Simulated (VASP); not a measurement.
A run of VASP 6.6.1 is set up as follows.

File INCAR:

```
SYSTEM = YRe3
PREC     = Accurate       ! precision mode
ENCUT    = 600            ! plane-wave cutoff, eV
EDIFF    = 1E-6           ! SCF threshold, eV
ISMEAR   = 0              ! smearing method
SIGMA    = 0.05           ! smearing width, eV
LREAL    = .False.        ! projectors in reciprocal space
LASPH    = .True.         ! aspherical terms in the spheres
NELM     = 120            ! most SCF steps
ALGO     = Normal         ! electronic algorithm
ISIF     = 2              ! what is computed and relaxed
LWAVE    = .False.        ! write WAVECAR
LCHARG   = .False.        ! write CHGCAR
GGA      = PE             ! functional
NBANDS   = 24             ! bands
GGA_COMPAT= .False.
```

File KPOINTS:

```
Automatic mesh
0
Gamma
  8 8 8
  0 0 0
```

File POSCAR:

```
YRe3
1.0
    4.2471756585      0.0000000000      0.0000000000
    0.0000000000      4.2471756585      0.0000000000
    0.0000000000      0.0000000000      4.2471756585
Y Re
1 3
Direct
    0.0000000000      0.0000000000      0.0000000000
    0.0000000000      0.5000000000      0.5000000000
    0.5000000000      0.5000000000      0.0000000000
    0.5000000000      0.0000000000      0.5000000000
```

Potentials or basis: VASP PAW PBE potentials, release 64 (Y_sv, Re).

Command:

```bash
$ cat potpaw_PBE.64/Y_sv/POTCAR potpaw_PBE.64/Re/POTCAR > POTCAR
$ mpirun -np 1 vasp_std > vasp.out
```

What does it give for the band gap on the k mesh?

Zero (bands 16 and 17 overlap by 1.74 eV).

Estimate the pressure.

-16.6 GPa.

Caveat: the cell stands under tension; spin-orbit coupling is left out, which moves the levels of the heavy elements.

The PBE single point behind this (4 atoms in its input) took 2.8 min of wall time on one MPI rank of Intel Xeon 8481C. The host was shared with other jobs, which can slow a run.
